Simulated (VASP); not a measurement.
# InGaP2: single point with LDA

InGaP2:

```
In Ga P
1.0
     1.83954    1.06206    6.82434
    -1.83954    1.06206    6.82434
     0.00000   -2.12412    6.82434
In Ga P
1 1 2
Direct
  0.50071 0.50071 0.50071
  0.00006 0.00006 0.00006
  0.11936 0.11936 0.11936
  0.62986 0.62986 0.62986
```

```json
{
  "Program": "VASP 6.6.1",
  "Task": "single point",
  "Functional": "LDA",
  "Potentials or basis": "VASP PAW LDA potentials, release 64 (In_d, Ga_d, P)",
  "Cutoff": "500 eV",
  "k mesh": "12 × 12 × 12",
  "Occupations": "gaussian, width 0.05 eV",
  "Spin": "no spin polarisation"
}
```

- Pressure: 12.1 GPa
- Largest force: 1.702 eV/Å
- Band gap on the k mesh: 0.37 eV

Forces on the atoms (eV/Å):
```
In   0.000  0.000  1.677
Ga   0.000  0.000  1.002
P    0.000  0.000 -1.702
P    0.000  0.000 -0.976
```

Stress tensor (GPa, compression positive):
```
19.87  0.00  0.00
 0.00 19.87  0.00
 0.00  0.00 -3.57
```

Levels at points of the mesh, in eV from the valence-band top:
```
           k point  band 15  band 16  band 17  band 18  band 19  band 20  band 21  band 22
(0.00, 0.00, 0.00)    -1.29    -1.03     0.00     0.00     0.37     2.14     3.42     3.82
(0.50, 0.00, 0.00)    -3.99    -3.82    -2.86    -2.02     1.67     2.68     3.08     3.17
(0.50, 0.50, 0.00)    -3.81    -3.10    -1.97    -1.63     0.49     0.77     1.70     3.75
(0.50, 0.50, 0.50)    -1.17    -1.17    -0.23    -0.23     2.07     3.20     4.10     4.10
```

Wall time 15 min on 1 thread of Oxide Virtual Turin-like Processor, with other jobs on the host, peak memory 0.55 GiB.

Caveat: the stress differs along the axes, from -4 to 20 GPa; semilocal functionals underestimate gaps, and a narrow one can read as zero; spin-orbit coupling is left out, which moves the levels of the heavy elements; forces of over 1 eV/Å act on the atoms, so gaps and moduli don't describe the material at rest. A k mesh can miss the band edges.
